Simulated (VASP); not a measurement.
# Bi2TeO3 (P-62m) in VASP: further runs

The runs below take Bi2TeO3 through single point, with PBE.

All numbers are computed with VASP 6.6.1; they aren't measurements. Logs are shortened: lines on timing, memory, paths and dates and some standing lists are left out, and cuts for length are marked.

**1. The cell of the first run**

The structure is hexagonal, space group P-62m (No. 189). The conventional cell has a = 6.514 Å, b = 6.514 Å, c = 8.690 Å, α = 90.00°, β = 90.00°, γ = 120.00°. Bi (site symmetry 3m) has 3 O at 2.13 Å and 1 Bi at 2.84 Å and 1 Te at 2.93 Å within 3.0 Å. Within 3.9 Å of Te (site symmetry -62m) lie 2 Bi at 2.93 Å. O (site symmetry m2m) has 2 Bi at 2.13 Å and 2 O at 2.74 Å within 2.8 Å.

The cell was generated, and may not be a known phase.

**2. Single point, PBE**

The input, INCAR:

```
SYSTEM = Bi2TeO3
PREC     = Accurate       ! precision mode
ENCUT    = 520            ! plane-wave cutoff, eV
EDIFF    = 1E-6           ! SCF threshold, eV
ISMEAR   = 0              ! smearing method
SIGMA    = 0.02           ! smearing width, eV
LREAL    = .FALSE.        ! projectors in reciprocal space
LASPH    = .TRUE.         ! aspherical terms in the spheres
NELM     = 100            ! most SCF steps
ALGO     = Normal         ! electronic algorithm
ISIF     = 2              ! what is computed and relaxed
LWAVE    = .FALSE.        ! write WAVECAR
LCHARG   = .FALSE.        ! write CHGCAR
GGA      = PE             ! functional
NBANDS   = 36             ! bands
```

The input, KPOINTS:

```
regular mesh
0
G
  6 6 4
  0 0 0
```

The input, POSCAR:

```
Bi2TeO3
1.0
    6.5135352396      0.0000000000      0.0000000000
   -3.2567676198      5.6408869860      0.0000000000
    0.0000000000      0.0000000000      8.6899837775
Bi Te O
2 1 3
Direct
    0.0000000000      0.0000000000      0.1633141195
    0.0000000000      0.0000000000      0.8366858805
    0.0000000000      0.0000000000      0.5000000000
    0.2428383563      0.0000000000      0.0000000000
    0.0000000000      0.2428383563      0.0000000000
    0.7571616437      0.7571616437      0.0000000000
```

Potentials or basis: VASP PAW PBE potentials, release 64 (Bi_d, Te, O).

On the command line:

```bash
cat potpaw_PBE.64/Bi_d/POTCAR potpaw_PBE.64/Te/POTCAR potpaw_PBE.64/O/POTCAR > POTCAR
mpirun -np 1 vasp_std > vasp.out
```

OUTCAR:

```text
SYSTEM = Bi2TeO3
   PREC = Accurate
   ENCUT = 520
   EDIFF = 1E-6
   ISMEAR = 0
   LREAL = .FALSE.
   LASPH = .TRUE.
   NELM = 100
   ISIF = 2
   GGA = PE

 ion  position               nearest neighbor table
   1  0.000  0.000  0.163-   4 2.13   5 2.13   6 2.13   2 2.84   3 2.93
   2  0.000  0.000  0.837-   4 2.13   5 2.13   6 2.13   1 2.84   3 2.93
   3  0.000  0.000  0.500-   1 2.93   2 2.93
   4  0.243  0.000  0.000-   1 2.13   2 2.13
   5  0.000  0.243  0.000-   1 2.13   2 2.13
   6  0.757  0.757  0.000-   1 2.13   2 2.13

  LATTYP: Found a hexagonal cell.
 ALAT       =     6.5135352396
 C/A-ratio  =     1.3341424369

  Lattice vectors:

 A1 = (   6.5135352396,   0.0000000000,   0.0000000000)
 A2 = (  -3.2567676198,   5.6408869860,   0.0000000000)
 A3 = (   0.0000000000,   0.0000000000,   8.6899837775)

Analysis of symmetry for initial positions (statically):
=====================================================================
 Subroutine PRICEL returns:
 Original cell was already a primitive cell.

 Routine SETGRP: Setting up the symmetry group for a
 hexagonal supercell.

 Subroutine GETGRP returns: Found 12 space group operations
 (whereof 12 operations were pure point group operations)
 out of a pool of 24 trial point group operations.

The static configuration has the point symmetry D_3h.

Analysis of symmetry for dynamics (positions and initial velocities):
=====================================================================
 Subroutine PRICEL returns:
 Original cell was already a primitive cell.

 Routine SETGRP: Setting up the symmetry group for a
 hexagonal supercell.

 Subroutine GETGRP returns: Found 12 space group operations
 (whereof 12 operations were pure point group operations)
 out of a pool of 24 trial point group operations.

The dynamic configuration has the point symmetry D_3h.

 Subroutine INISYM returns: Found 12 space group operations
 (whereof 12 operations are pure point group operations),
 and found     1 'primitive' translations

----------------------------------------------------------------------------------------

                                     Primitive cell

  volume of cell :     319.2884

  direct lattice vectors                    reciprocal lattice vectors
     6.513535240  0.000000000  0.000000000     0.153526459  0.088638542  0.000000000
    -3.256767620  5.640886986  0.000000000     0.000000000  0.177277085  0.000000000
     0.000000000  0.000000000  8.689983778     0.000000000  0.000000000  0.115075013

  length of vectors
     6.513535240  6.513535240  8.689983778     0.177277085  0.177277085  0.115075013

  position of ions in fractional coordinates (direct lattice)
     0.000000000  0.000000000  0.163314120
     0.000000000  0.000000000  0.836685880
     0.000000000  0.000000000  0.500000000
     0.242838356  0.000000000  0.000000000
     0.000000000  0.242838356  0.000000000
     0.757161644  0.757161644  0.000000000

  ion indices of the primitive-cell ions
   primitive index   ion index
                 1           1
                 2           2
                 3           3
                 4           4
                 5           5
                 6           6

----------------------------------------------------------------------------------------

 KPOINTS: regular mesh

Automatic generation of k-mesh.
 Grid dimensions read from file:
 generate k-points for:    6    6    4

 Generating k-lattice:

  Cartesian coordinates                     Fractional coordinates (reciprocal lattice)
     0.025587743  0.014773090  0.000000000     0.166666667  0.000000000  0.000000000
     0.000000000  0.029546181  0.000000000     0.000000000  0.166666667  0.000000000
     0.000000000  0.000000000  0.028768753     0.000000000  0.000000000  0.250000000

  Length of vectors
     0.029546181  0.029546181  0.028768753

  Shift w.r.t. Gamma in fractional coordinates (k-lattice)
     0.000000000  0.000000000  0.000000000

 Subroutine IBZKPT returns following result:
 ===========================================

 Found     21 irreducible k-points:

 Following reciprocal coordinates:
            Coordinates               Weight
  0.000000  0.000000  0.000000      1.000000
  0.166667  0.000000  0.000000      6.000000
  0.333333  0.000000  0.000000      6.000000
  0.500000  0.000000  0.000000      3.000000
  0.166667  0.166667  0.000000      6.000000
  0.333333  0.166667  0.000000     12.000000
[... 13 lines left out ...]
  0.333333  0.166667  0.500000     12.000000
  0.333333  0.333333  0.500000      2.000000
   k-points           NKPTS =     21   k-points in BZ     NKDIM =     21   number of bands    NBANDS=     36
   number of dos      NEDOS =    301   number of ions     NIONS =      6
   total plane-waves  NPLWV = 161280
   dimension x,y,z NGX =    48 NGY =   48 NGZ =   70
   dimension x,y,z NGXF=    96 NGYF=   96 NGZF=  140
   ions per type =               2   1   3
   NGX,Y,Z   is equivalent  to a cutoff of  12.25, 12.25, 13.39 a.u.
   NGXF,Y,Z  is equivalent  to a cutoff of  24.50, 24.50, 26.78 a.u.
 SYSTEM =  Bi2TeO3
   PREC   = accura    normal or accurate (medium, high low for compatibility)
   ISTART =      0    job   : 0-new  1-cont  2-samecut
   ICHARG =      2    charge: 1-file 2-atom 10-const
   ISPIN  =      1    spin polarized calculation?
   LNONCOLLINEAR =      F non collinear calculations
   LSORBIT =      F    spin-orbit coupling
   LASPH  =      T    aspherical Exc in radial PAW
   ENCUT  =  520.0 eV  38.22 Ry    6.18 a.u.  12.11 12.11 16.16*2*pi/ulx,y,z
   NELM   =    100;   NELMIN=  2; NELMDL= -5     # of ELM steps
   EDIFF  = 0.1E-05   stopping-criterion for ELM
   LREAL  =      F    real-space projection
   EDIFFG = 0.1E-04   stopping-criterion for IOM
   NSW    =      0    number of steps for IOM
   IBRION =     -1    ionic relax: 0-MD 1-quasi-New 2-CG
   NFREE  =      0    steps in history (QN), initial steepest desc. (CG)
   ISIF   =      2    stress and relaxation
   ISYM   =      2    0-nonsym 1-usesym 2-fastsym
   POTIM  = 0.5000    time-step for ionic-motion
   TEBEG  =    0.0;   TEEND  =   0.0 temperature during run
   PSTRESS=    0.0 pullay stress
   NELECT =      54.0000    total number of electrons
   NUPDOWN=      -1.0000    fix difference up-down
   EMIN   =  10.00;   EMAX   =-10.00  energy-range for DOS
   EFERMI =   0.00;   METHOD = LEGACY
   ISMEAR =     0;   SIGMA  =   0.02  broadening in eV -4-tet -1-fermi 0-gaus
   EFERMI_NEDOS =   21; number of points for ismear=-14 and -15
   IALGO  =     38    algorithm
   IMIX   =      4    mixing-type and parameters
     AMIX     =   0.40;   BMIX     =  1.00
     AMIX_MAG =   1.60;   BMIX_MAG =  1.00
  volume/ion in A,a.u.               =      53.21       359.11
  Fermi-wavevector in a.u.,A,eV,Ry     =   0.905340  1.710845 11.151886  0.819641
  Thomas-Fermi vector in A             =   2.028896
   LORBIT       =      0    0 simple, 1 ext, 2 COOP (PROOUT), +10 PAW based schemes
   GGA     = PE    functional components
   LHFCALC =     F    Hartree Fock is set to
   AEXX    =    0.0000 exact exchange contribution
   IVDW    =     0    specifies the selected vdW correction
   LEPSILON=     F    determine dielectric tensor
   LRPA    =     F    only Hartree local field effects (RPA)
 non-spin polarized calculation
 Gauss-broadening in eV      SIGMA  =   0.02
  energy-cutoff  :      520.00
  volume of cell :      319.29
 maximum number of plane-waves:      8624
   NGX = 25   NGY = 25   NGZ = 33

 number of electron      54.0000000 magnetization

 Free energy of the ion-electron system (eV)
  ---------------------------------------------------
  ext. energy  EPLUGINS =         0.00000000
  ---------------------------------------------------
  free energy    TOTEN  =       -27.29463935 eV

  energy without entropy =      -27.29463935  energy(sigma->0) =      -27.29463935

 E-fermi :  -1.9800     XC(G=0):  -5.2737

 val. band max:       -2.1404530169   @ k =   0.0000   0.0000   0.5000
 cond. band min:      -1.1563284701   @ k =   0.0000   0.0000   0.5000
 fundamental gap:      0.9841245468
 Fermi energy:        -1.9799877994

 k-point     1 :       0.0000    0.0000    0.0000
  band No.  band energies     occupation
      1     -24.9256      2.00000
      2     -24.9256      2.00000
      3     -24.8832      2.00000
      4     -24.5623      2.00000
      5     -24.5623      2.00000
      6     -24.5602      2.00000
[... 28 lines left out ...]
     35       4.1008      0.00000
     36       5.0791      0.00000

 k-point     2 :       0.1667    0.0000    0.0000
  band No.  band energies     occupation
      1     -24.9256      2.00000
      2     -24.9256      2.00000
      3     -24.8832      2.00000
      4     -24.5624      2.00000
      5     -24.5624      2.00000
      6     -24.5602      2.00000
[... 28 lines left out ...]
     35       4.3516      0.00000
     36       4.7772      0.00000

 k-point     3 :       0.3333    0.0000    0.0000
  band No.  band energies     occupation
      1     -24.9257      2.00000
      2     -24.9256      2.00000
      3     -24.8832      2.00000
      4     -24.5623      2.00000
      5     -24.5623      2.00000
      6     -24.5602      2.00000
[... 28 lines left out ...]
     35       4.5740      0.00000
     36       4.9131      0.00000
[... 625 lines left out ...]
 k-point    20 :       0.3333    0.1667    0.5000
  band No.  band energies     occupation
      1     -24.9255      2.00000
      2     -24.9254      2.00000
      3     -24.8829      2.00000
      4     -24.5624      2.00000
      5     -24.5624      2.00000
      6     -24.5602      2.00000
[... 28 lines left out ...]
     35       4.6852      0.00000
     36       5.0807      0.00000

 k-point    21 :       0.3333    0.3333    0.5000
  band No.  band energies     occupation
      1     -24.9254      2.00000
      2     -24.9254      2.00000
      3     -24.8828      2.00000
      4     -24.5624      2.00000
      5     -24.5624      2.00000
      6     -24.5602      2.00000
[... 28 lines left out ...]
     35       4.5370      0.00000
     36       5.2533      0.00000

------------------------ aborting loop because EDIFF is reached ----------------------------------------

  FORCE on cell =-STRESS in cart. coord.  units (eV):
  Direction    XX          YY          ZZ          XY          YZ          ZX
  --------------------------------------------------------------------------------------
  -------------------------------------------------------------------------------------
  Total        0.1828077      0.1828077      0.1207571      0.0000000     -0.0000000      0.0000000
  in kB        0.9173221      0.9173221      0.6059549      0.0000000     -0.0000000      0.0000000
  external PRESSURE =       0.8135331 kB  Pullay stress =       0.0000000 kB

 VOLUME and BASIS-vectors are now :
 -----------------------------------------------------------------------------
  energy-cutoff  :      520.00
  volume of cell :      319.29
      direct lattice vectors                 reciprocal lattice vectors
     6.513535240  0.000000000  0.000000000     0.153526459  0.088638542  0.000000000
    -3.256767620  5.640886986  0.000000000     0.000000000  0.177277085  0.000000000
     0.000000000  0.000000000  8.689983778     0.000000000  0.000000000  0.115075013

 POSITION                                       TOTAL-FORCE (eV/Angst)
 -----------------------------------------------------------------------------------
      0.00000      0.00000      1.41920        -0.000000     -0.000000      0.105247
      0.00000      0.00000      7.27079        -0.000000     -0.000000     -0.105247
      0.00000      0.00000      4.34499        -0.000000     -0.000000      0.000000
      1.58174      0.00000      0.00000         0.080121     -0.000000     -0.000000
     -0.79087      1.36982      0.00000        -0.040061      0.069387     -0.000000
      2.46590      4.27106      0.00000        -0.040061     -0.069387      0.000000
 -----------------------------------------------------------------------------------
    total drift:                               -0.000000     -0.000001      0.000000

  FREE ENERGIE OF THE ION-ELECTRON SYSTEM (eV)
  ---------------------------------------------------
  free  energy   TOTEN  =       -27.2946393485 eV

  energy  without entropy=      -27.2946393485  energy(sigma->0) =      -27.29463935
```

It took 5.5 min on 1 thread of Oxide Virtual Turin-like, shared host; peak memory 0.5 GiB.

Results:

```
Free energy            : -27.2946 eV
Pressure               : 0.1 GPa
Largest force          : 0.105 eV/Å
Band gap on the k mesh : 0.98 eV
```

Forces in eV/Å, atoms in the order of the input:
```
Bi   0.000  0.000  0.105
Bi   0.000  0.000 -0.105
Te   0.000  0.000  0.000
O    0.080  0.000  0.000
O   -0.040  0.069  0.000
O   -0.040 -0.069  0.000
```

Levels at points of the mesh, in eV from the valence-band top:
```csv
k point,band 23,band 24,band 25,band 26,band 27,band 28,band 29,band 30,band 31,band 32
"(0.00, 0.00, 0.00)",-0.61,-0.61,-0.29,-0.07,-0.07,1.52,3.79,3.79,3.91,3.91
"(0.50, 0.00, 0.00)",-0.80,-0.66,-0.24,-0.22,-0.11,1.53,3.60,3.60,3.75,3.81
"(0.00, 0.00, 0.50)",-0.61,-0.61,-0.29,0.00,0.00,0.98,3.06,3.06,4.66,4.66
"(0.50, 0.00, 0.50)",-0.80,-0.66,-0.22,-0.14,-0.03,1.06,2.72,2.96,4.55,4.61
```

Caveat: spin-orbit coupling is left out, which moves the levels of the heavy elements; this functional lacks dispersion, which binds layers or chains, so the pressure and a relaxed spacing across them are unreliable.

[end of part 1 of 2]
